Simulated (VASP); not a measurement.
Set up this calculation in VASP 6.6.1, as the native input.

```
Task                   : single point
Functional             : PBE
Potentials or basis    : VASP PAW PBE potentials, release 64 (Si, O)
Cutoff                 : 520 eV
k mesh                 : 6 × 6 × 5
Occupations            : fermi-dirac, width 0.02 eV
Spin                   : no spin polarisation
Dipole correction      : no
Further INCAR settings : ALGO = Normal; EDIFF = 1e-07; NBANDS = 44
```

The structure of SiO2 lies in POSCAR:

```
SiO2
1.0
    4.9727000000      0.0000000000      0.0000000000
    0.0000000000      4.9727000000      0.0000000000
    0.0000000000      0.0000000000      6.7179290000
Si O
4 8
Direct
    0.3097927935      0.3097927935      0.0000000000
    0.1902072065      0.8097927935      0.2500000000
    0.6902072065      0.6902072065      0.5000000000
    0.8097927935      0.1902072065      0.7500000000
    0.2342549135      0.1237432921      0.1910411892
    0.3762567079      0.7342549135      0.4410411892
    0.7657450865      0.8762567079      0.6910411892
    0.6237432921      0.2657450865      0.9410411892
    0.7342549135      0.3762567079      0.5589588108
    0.8762567079      0.7657450865      0.3089588108
    0.2657450865      0.6237432921      0.0589588108
    0.1237432921      0.2342549135      0.8089588108
```

This cell differs from its parent crystal: z stretched by -3 %, then relaxed in part.

These files were run (other wordings do the same):

INCAR

```
SYSTEM = SiO2
ALGO     = Normal         ! electronic algorithm
EDIFF    = 1E-7           ! SCF threshold, eV
ENCUT    = 520            ! plane-wave cutoff, eV
GGA      = PE             ! functional
ISIF     = 2              ! what is computed and relaxed
ISMEAR   = -1             ! smearing method
LASPH    = .True.         ! aspherical terms in the spheres
LCHARG   = .True.         ! write CHGCAR
LELF     = .True.         ! ELF
LREAL    = .False.        ! projectors in reciprocal space
LVHAR    = .True.       
LWAVE    = .False.        ! write WAVECAR
NBANDS   = 44             ! bands
NELM     = 100            ! most SCF steps
PREC     = Accurate       ! precision mode
SIGMA    = 0.02           ! smearing width, eV
```

KPOINTS

```
k-points
0
Gamma
  6 6 5
  0 0 0
```

Potentials or basis: VASP PAW PBE potentials, release 64 (Si, O).

Command:

```console
$ cat potpaw_PBE.64/Si/POTCAR potpaw_PBE.64/O/POTCAR > POTCAR
$ mpirun -np 1 vasp_std > vasp.out
```

Results of the run:

```
Pressure               : 1.8 GPa
Largest force          : 0.020 eV/Å
Band gap on the k mesh : 5.63 eV
```

Caveat: the cell differs from its parent crystal (z stretched by -3 %, then relaxed in part).

It took 3.6 min on 1 thread of Intel(R) Xeon(R) Platinum 8259CL CPU @ 2.50GHz (Skylake/Cascade Lake), on a shared host, peak memory 0.34 GiB.
